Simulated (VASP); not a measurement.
BeSi:

```
Be Si
1.0
     1.24673    0.71980    4.28568
    -1.24673    0.71980    4.28568
     0.00000   -1.43960    4.28568
Be Si
1 1
Direct
  0.00000 0.00000 0.00000
  0.50000 0.50000 0.50000
```

| Quantity | Value |
| --- | --- |
| Program | VASP 6.6.1 |
| Task | relaxation of cell and atoms |
| Functional | PBE |
| Potentials or basis | VASP PAW PBE potentials, release 64 (Be, Si) |
| Cutoff | 600 eV |
| k mesh | 12 × 12 × 12 |
| Occupations | gaussian, width 0.1 eV |
| Spin | no spin polarisation |

At the start: pressure -0.2 GPa; volume 11.54 Å³/atom.

Where does the relaxation end?

Over 17 steps the energy falls by 58.8 meV/atom and the volume is 11.86 Å³/atom (+2.8 %); space group R-3m (No. 166, to 0.1 Å) before and after.

The path:
```
step  energy change (eV)  largest force (eV/Å)  pressure (GPa)  volume (Å³)
   1              0.0000                0.0000           -0.24        23.08
   2             -0.0367                0.0000           -0.94        23.01
   3             -0.0598                0.0000           -1.04        22.91
   4             -0.0860                0.0000            0.59        22.64
   5             -0.0462                0.0000           11.37        21.75
   6             -0.0906                0.0000            2.92        22.42
   7             -0.0897                0.0000            3.75        22.34
   8             -0.1002                0.0000           -2.80        23.95
   9             -0.1030                0.0000           -1.05        23.46
  10             -0.1030                0.0000           -0.81        23.40
  11             -0.1092                0.0000           -0.87        23.60
  12             -0.1159                0.0000           -0.62        24.00
  13             -0.1165                0.0000           -0.80        23.83
  14             -0.1172                0.0000           -0.72        23.89
  15             -0.1172                0.0000           -0.71        23.90
  16             -0.1164                0.0000            1.27        23.44
  17             -0.1175                0.0000            0.00        23.73
```

Final structure:
```cif
data_structure
_symmetry_space_group_name_H-M 'P 1'
_symmetry_Int_Tables_number 1
_cell_length_a 3.8273
_cell_length_b 3.8273
_cell_length_c 3.8273
_cell_angle_alpha 43.100
_cell_angle_beta 43.100
_cell_angle_gamma 43.100
_cell_volume 23.73
loop_
_atom_site_label
_atom_site_type_symbol
_atom_site_fract_x
_atom_site_fract_y
_atom_site_fract_z
_atom_site_occupancy
Be1 Be 0.00000 0.00000 0.00000 1
Si1 Si 0.50000 0.50000 0.50000 1
```

Caveat: a cell axis changed by over 15 % at a fixed basis, so the end point is rough.

The PBE cell relaxation behind this (2 atoms in its input) took 8.6 min of wall time on one MPI rank of Intel Xeon 8481C. Command: `mpirun -np 1 vasp_std > vasp.out`. The host was shared, so the time is rough.
